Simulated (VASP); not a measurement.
# Mg3CdS2 (P6mm) in VASP: relaxation of cell and atoms with PBE

Aim: the relaxation of cell and atoms of Mg3CdS2 with PBE.

Program: VASP 6.6.1. These are calculated values, not measurements. Logs are shortened: lines on timing, memory, paths and dates and some standing lists are left out, and cuts for length are marked.

**1. The cell of the first run**

The structure is hexagonal, space group P6mm (No. 183). The conventional cell has a = 4.906 Å, b = 4.906 Å, c = 5.860 Å, α = 90.00°, β = 90.00°, γ = 120.00°. Within 3.2 Å of Mg (site symmetry 2mm) lie 4 Mg at 2.45 Å and 2 S at 2.45 Å. Cd (site symmetry 6mm) has 6 S at 2.91 Å and 6 Mg at 3.62 Å within 3.8 Å. Within 3.2 Å of S (site symmetry 3m) lie 3 Mg at 2.45 Å and 3 S at 2.83 Å and 3 Cd at 2.91 Å.

The cell was generated, and may not be a known phase.

**2. Relaxation of cell and atoms, PBE**

File INCAR:

```
SYSTEM = Mg3CdS2
  ALGO = Normal
  EDIFF = 1E-7
  EDIFFG = -0.08
  ENCUT = 600
  GGA = PE
  GGA_COMPAT = .FALSE.
  IBRION = 2
  ISIF = 3
  ISMEAR = 0
  LASPH = .TRUE.
  LCHARG = .FALSE.
  LREAL = .FALSE.
  LWAVE = .FALSE.
  NELM = 120
  NELMIN = 4
  NSW = 36
  PREC = Accurate
  SIGMA = 0.2
```

File KPOINTS:

```
k-points
0
G
  4 4 3
  0 0 0
```

File POSCAR:

```
Mg3CdS2
1.0
    4.9064574300      0.0000000000      0.0000000000
   -2.4532287100      4.2491167800      0.0000000000
    0.0000000000      0.0000000000      5.8597456600
Mg Cd S
3 1 2
Direct
    0.5000000000      0.0000000000      0.3645149600
    0.0000000000      0.5000000000      0.3645149600
    0.5000000000      0.5000000000      0.3645149600
    0.0000000000      0.0000000000      0.8176806200
    0.3333333300      0.6666666700      0.7066673400
    0.6666666700      0.3333333300      0.7066673400
```

Potentials or basis: VASP PAW PBE potentials, release 64 (Mg, Cd, S).

Command:

```console
$ cat potpaw_PBE.64/Mg/POTCAR potpaw_PBE.64/Cd/POTCAR potpaw_PBE.64/S/POTCAR > POTCAR
$ mpirun -np 1 vasp_std > vasp.out
```

OUTCAR:

```text
SYSTEM = Mg3CdS2
   EDIFF = 1E-7
   EDIFFG = -0.08
   ENCUT = 600
   GGA = PE
   IBRION = 2
   ISIF = 3
   ISMEAR = 0
   LASPH = .TRUE.
   LREAL = .FALSE.
   NELM = 120
   NELMIN = 4
   NSW = 36
   PREC = Accurate

 ion  position               nearest neighbor table
   1  0.500  0.000  0.365-   3 2.45   3 2.45   2 2.45   2 2.45   5 2.45   6 2.45   4 3.62   4 3.62

   2  0.000  0.500  0.365-   3 2.45   3 2.45   1 2.45   1 2.45   5 2.45   6 2.45   4 3.62   4 3.62

   3  0.500  0.500  0.365-   2 2.45   2 2.45   1 2.45   1 2.45   5 2.45   6 2.45   4 3.62   4 3.62

   4  0.000  0.000  0.818-   5 2.91   6 2.91   6 2.91   5 2.91   6 2.91   5 2.91   1 3.62   1 3.62
                             2 3.62   2 3.62   3 3.62   3 3.62
   5  0.333  0.667  0.707-   2 2.45   1 2.45   3 2.45   4 2.91   4 2.91   4 2.91
   6  0.667  0.333  0.707-   2 2.45   1 2.45   3 2.45   4 2.91   4 2.91   4 2.91

  LATTYP: Found a hexagonal cell.
 ALAT       =     4.9064574300
 C/A-ratio  =     1.1942925713

  Lattice vectors:

 A1 = (   4.9064574300,   0.0000000000,   0.0000000000)
 A2 = (  -2.4532287100,   4.2491167800,   0.0000000000)
 A3 = (   0.0000000000,   0.0000000000,   5.8597456600)

Analysis of symmetry for initial positions (statically):
=====================================================================
 Subroutine PRICEL returns:
 Original cell was already a primitive cell.

 Routine SETGRP: Setting up the symmetry group for a
 hexagonal supercell.

 Subroutine GETGRP returns: Found 12 space group operations
 (whereof 12 operations were pure point group operations)
 out of a pool of 24 trial point group operations.

The static configuration has the point symmetry C_6v.

Analysis of symmetry for dynamics (positions and initial velocities):
=====================================================================
 Subroutine PRICEL returns:
 Original cell was already a primitive cell.

 Routine SETGRP: Setting up the symmetry group for a
 hexagonal supercell.

 Subroutine GETGRP returns: Found 12 space group operations
 (whereof 12 operations were pure point group operations)
 out of a pool of 24 trial point group operations.

The dynamic configuration has the point symmetry C_6v.

 Subroutine INISYM returns: Found 12 space group operations
 (whereof 12 operations are pure point group operations),
 and found     1 'primitive' translations

----------------------------------------------------------------------------------------

                                     Primitive cell

  volume of cell :     122.1646

  direct lattice vectors                    reciprocal lattice vectors
     4.906457430  0.000000000  0.000000000     0.203813039  0.117671513  0.000000000
    -2.453228710  4.249116780  0.000000000     0.000000000  0.235343026  0.000000000
     0.000000000  0.000000000  5.859745660     0.000000000  0.000000000  0.170655871

  length of vectors
     4.906457430  4.906457430  5.859745660     0.235343026  0.235343026  0.170655871

  position of ions in fractional coordinates (direct lattice)
     0.500000000  0.000000000  0.364514960
     0.000000000  0.500000000  0.364514960
     0.500000000  0.500000000  0.364514960
     0.000000000  0.000000000  0.817680620
     0.333333330  0.666666670  0.706667340
     0.666666670  0.333333330  0.706667340

  ion indices of the primitive-cell ions
   primitive index   ion index
                 1           1
                 2           2
                 3           3
                 4           4
                 5           5
                 6           6

----------------------------------------------------------------------------------------

 KPOINTS: k-points

Automatic generation of k-mesh.
 Grid dimensions read from file:
 generate k-points for:    4    4    3

 Generating k-lattice:

  Cartesian coordinates                     Fractional coordinates (reciprocal lattice)
     0.050953260  0.029417878  0.000000000     0.250000000  0.000000000  0.000000000
     0.000000000  0.058835756  0.000000000     0.000000000  0.250000000  0.000000000
     0.000000000  0.000000000  0.056885290     0.000000000  0.000000000  0.333333333

  Length of vectors
     0.058835756  0.058835756  0.056885290

  Shift w.r.t. Gamma in fractional coordinates (k-lattice)
     0.000000000  0.000000000  0.000000000

 Subroutine IBZKPT returns following result:
 ===========================================

 Found      8 irreducible k-points:

 Following reciprocal coordinates:
            Coordinates               Weight
  0.000000  0.000000  0.000000      1.000000
  0.250000 -0.000000  0.000000      6.000000
  0.500000 -0.000000  0.000000      3.000000
  0.250000  0.250000  0.000000      6.000000
  0.000000  0.000000  0.333333      2.000000
  0.250000 -0.000000  0.333333     12.000000
  0.500000 -0.000000  0.333333      6.000000
  0.250000  0.250000  0.333333     12.000000
   k-points           NKPTS =      8   k-points in BZ     NKDIM =      8   number of bands    NBANDS=     19
   number of dos      NEDOS =    301   number of ions     NIONS =      6
   total plane-waves  NPLWV =  76800
   dimension x,y,z NGX =    40 NGY =   40 NGZ =   48
   dimension x,y,z NGXF=    80 NGYF=   80 NGZF=   96
   ions per type =               3   1   2
   NGX,Y,Z   is equivalent  to a cutoff of  13.55, 13.55, 13.62 a.u.
   NGXF,Y,Z  is equivalent  to a cutoff of  27.11, 27.11, 27.24 a.u.
 SYSTEM =  Mg3CdS2
   PREC   = accura    normal or accurate (medium, high low for compatibility)
   ISTART =      0    job   : 0-new  1-cont  2-samecut
   ICHARG =      2    charge: 1-file 2-atom 10-const
   ISPIN  =      1    spin polarized calculation?
   LNONCOLLINEAR =      F non collinear calculations
   LSORBIT =      F    spin-orbit coupling
   LASPH  =      T    aspherical Exc in radial PAW
   ENCUT  =  600.0 eV  44.10 Ry    6.64 a.u.   9.80  9.80 11.70*2*pi/ulx,y,z
   NELM   =    120;   NELMIN=  4; NELMDL= -5     # of ELM steps
   EDIFF  = 0.1E-06   stopping-criterion for ELM
   LREAL  =      F    real-space projection
   EDIFFG = -.8E-01   stopping-criterion for IOM
   NSW    =     36    number of steps for IOM
   IBRION =      2    ionic relax: 0-MD 1-quasi-New 2-CG
   NFREE  =      1    steps in history (QN), initial steepest desc. (CG)
   ISIF   =      3    stress and relaxation
   ISYM   =      2    0-nonsym 1-usesym 2-fastsym
   POTIM  = 0.5000    time-step for ionic-motion
   TEBEG  =    0.0;   TEEND  =   0.0 temperature during run
   PSTRESS=    0.0 pullay stress
   NELECT =      30.0000    total number of electrons
   NUPDOWN=      -1.0000    fix difference up-down
   EMIN   =  10.00;   EMAX   =-10.00  energy-range for DOS
   EFERMI =   0.00;   METHOD = LEGACY
   ISMEAR =     0;   SIGMA  =   0.20  broadening in eV -4-tet -1-fermi 0-gaus
   EFERMI_NEDOS =   21; number of points for ismear=-14 and -15
   IALGO  =     38    algorithm
   IMIX   =      4    mixing-type and parameters
     AMIX     =   0.40;   BMIX     =  1.00
     AMIX_MAG =   1.60;   BMIX_MAG =  1.00
  volume/ion in A,a.u.               =      20.36       137.40
  Fermi-wavevector in a.u.,A,eV,Ry     =   1.025180  1.937309 14.299640  1.050994
  Thomas-Fermi vector in A             =   2.159006
   LORBIT       =      0    0 simple, 1 ext, 2 COOP (PROOUT), +10 PAW based schemes
   GGA     = PE    functional components
   LHFCALC =     F    Hartree Fock is set to
   AEXX    =    0.0000 exact exchange contribution
   IVDW    =     0    specifies the selected vdW correction
   LEPSILON=     F    determine dielectric tensor
   LRPA    =     F    only Hartree local field effects (RPA)
 conjugate gradient relaxation of ions
 non-spin polarized calculation
 Gauss-broadening in eV      SIGMA  =   0.20
  energy-cutoff  :      600.00
  volume of cell :      122.16
 maximum number of plane-waves:      4096
 NGX is ok and might be reduce to    40

--------------------------------------- Ionic step        1  -------------------------------------------

 number of electron      30.0000008 magnetization

 Free energy of the ion-electron system (eV)
  ---------------------------------------------------
  ext. energy  EPLUGINS =         0.00000000
  ---------------------------------------------------
  free energy    TOTEN  =        -9.82633402 eV

  energy without entropy =       -9.73057492  energy(sigma->0) =       -9.77845447

------------------------ aborting loop because EDIFF is reached ----------------------------------------

  FORCE on cell =-STRESS in cart. coord.  units (eV):
  Direction    XX          YY          ZZ          XY          YZ          ZX
  --------------------------------------------------------------------------------------
  -------------------------------------------------------------------------------------
  Total       18.7523463     18.7523464      1.3130318      0.0000000     -0.0000000      0.0000000
  in kB      245.9352211    245.9352214     17.2202863      0.0000003     -0.0000000      0.0000000
  external PRESSURE =     169.6969096 kB  Pullay stress =       0.0000000 kB
[... 101 lines left out ...]
  FREE ENERGIE OF THE ION-ELECTRON SYSTEM (eV)
  ---------------------------------------------------
  free  energy   TOTEN  =       -12.4461043940 eV

  energy  without entropy=      -12.3704143540  energy(sigma->0) =      -12.40825937

[... ionic steps 4 to 23 ...]

--------------------------------------- Ionic step       24  -------------------------------------------

 number of electron      29.9999998 magnetization

------------------------ aborting loop because EDIFF is reached ----------------------------------------

  FORCE on cell =-STRESS in cart. coord.  units (eV):
  Direction    XX          YY          ZZ          XY          YZ          ZX
  --------------------------------------------------------------------------------------
  -------------------------------------------------------------------------------------
  Total       -0.5366011     -0.5366011     -0.7145499     -0.0000000     -0.0000000      0.0000000
  in kB       -6.3559826     -6.3559826     -8.4637661     -0.0000000     -0.0000000      0.0000000
  external PRESSURE =      -7.0585771 kB  Pullay stress =       0.0000000 kB
[... 65 lines left out ...]
  energy  without entropy=      -16.4971972141  energy(sigma->0) =      -16.54614262

--------------------------------------- Ionic step       26  -------------------------------------------

 number of electron      30.0000007 magnetization

 Free energy of the ion-electron system (eV)
  ---------------------------------------------------
  ext. energy  EPLUGINS =         0.00000000
  ---------------------------------------------------
  free energy    TOTEN  =       -16.60018825 eV

  energy without entropy =      -16.49867056  energy(sigma->0) =      -16.54942940

 E-fermi :   4.1169     XC(G=0):  -9.0709

 val. band max:        4.0543739103   @ k =   0.2500  -0.0000   0.3333
 cond. band min:       4.1453015436   @ k =   0.5000  -0.0000   0.3333
 fundamental gap:      0.0909276333
 Fermi energy:         4.1168520290

 k-point     1 :       0.0000    0.0000    0.0000
  band No.  band energies     occupation
      1     -10.7235      2.00000
      2     -10.0607      2.00000
      3      -4.6616      2.00000
      4      -4.6244      2.00000
      5      -4.6244      2.00000
      6      -4.4456      2.00000
[... 11 lines left out ...]
     18       6.4410      0.00000
     19       7.6680      0.00000
[... 185 lines left out ...]
  FREE ENERGIE OF THE ION-ELECTRON SYSTEM (eV)
  ---------------------------------------------------
  free  energy   TOTEN  =       -16.6001882514 eV

  energy  without entropy=      -16.4986705566  energy(sigma->0) =      -16.54942940

 reached required accuracy - stopping structural energy minimisation
```

It took 8 min on 1 thread of Intel Xeon 8481C, shared host; peak memory 0.29 GiB.

Results:

```yaml
Free_energy: -16.6002 eV
Relaxed_volume: 22.23 Å³/atom
Relaxed_cell: a = 6.553 Å, b = 6.553 Å, c = 3.586 Å, α = 90.00°, β = 90.00°, γ = 120.00°
Space_group_after_relaxing_to_0.1_Å: P6mm (No. 183)
Energy_gained_by_relaxing: 1129.0 meV/atom
Ionic_steps: 26
Pressure_after_relaxing: -0.1 GPa
Largest_force_after_relaxing: 0.066 eV/Å
Band_gap_on_the_k_mesh: zero (bands 15 and 16 overlap by 0.60 eV)
```

Forces on the atoms (eV/Å):
```
Mg   0.000  0.000  0.007
Mg   0.000  0.000  0.007
Mg   0.000  0.000  0.007
Cd   0.000  0.000  0.066
S    0.000  0.000 -0.043
S    0.000  0.000 -0.043
```

Step by step:
```
step  energy change (eV)  largest force (eV/Å)  pressure (GPa)  volume (Å³)
   1              0.0000                0.8203           16.97       122.16
   2             -2.6013                1.2208           -1.37       163.49
   3             -2.6198                1.3353           -2.01       167.11
   4             -3.6528                1.1343           -0.79       165.38
   5             -4.8288                2.8608            7.11       151.42
   6             -5.0909                1.7801            4.05       156.26
   7             -5.4997                1.3147            1.42       163.91
   8             -5.6267                0.9579           -0.30       169.71
   9             -5.6319                0.8899           -0.59       170.73
  10             -5.7318                0.8119           -0.90       168.24
  11             -6.0006                0.5556           -1.83       160.90
  12             -6.3562                0.1858           -2.91       146.72
  13             -5.5156                1.6821            8.32       120.43
  14             -6.3988                0.1430           -2.82       143.69
  15             -6.4341                0.0501           -1.82       136.40
  16             -6.5315                0.1328           -0.24       131.58
  17             -6.5460                0.2464            0.66       129.43
  18             -6.6179                0.2197            0.39       130.44
  19             -6.7489                0.1224           -0.26       133.26
  20             -6.7636                0.1070           -1.52       138.06
  21             -6.7656                0.0968           -1.23       136.99
  22             -6.7670                0.0823           -0.96       136.14
  23             -6.7682                0.0678           -0.58       134.75
  24             -6.7688                0.0633           -0.71       135.26
  25             -6.7688                0.0581           -0.65       135.03
  26             -6.7739                0.0661           -0.14       133.37
```

Final structure:
```
Mg Cd S
1.0
     6.55340    0.00000    0.00000
    -3.27670    5.67541    0.00000
     0.00000    0.00000    3.58593
Mg Cd S
3 1 2
Direct
  0.50000 0.00000 0.29632
  0.00000 0.50000 0.29632
  0.50000 0.50000 0.29632
  0.00000 0.00000 0.84234
  0.33333 0.66667 0.79664
  0.66667 0.33333 0.79664
```

Caveat: the k points lie up to 0.58 Å⁻¹ apart in the final cell, too coarse for converged energies and pressures of a metal; semilocal functionals underestimate gaps, and a narrow one can read as zero; a cell axis changed by over 15 % at a fixed basis, so the end point is rough; the relaxation stopped at a loose force limit of 0.08 eV/Å, so its end isn't a converged minimum.

The gap in the log of VASP goes by the Fermi energy; the results here count the filled bands.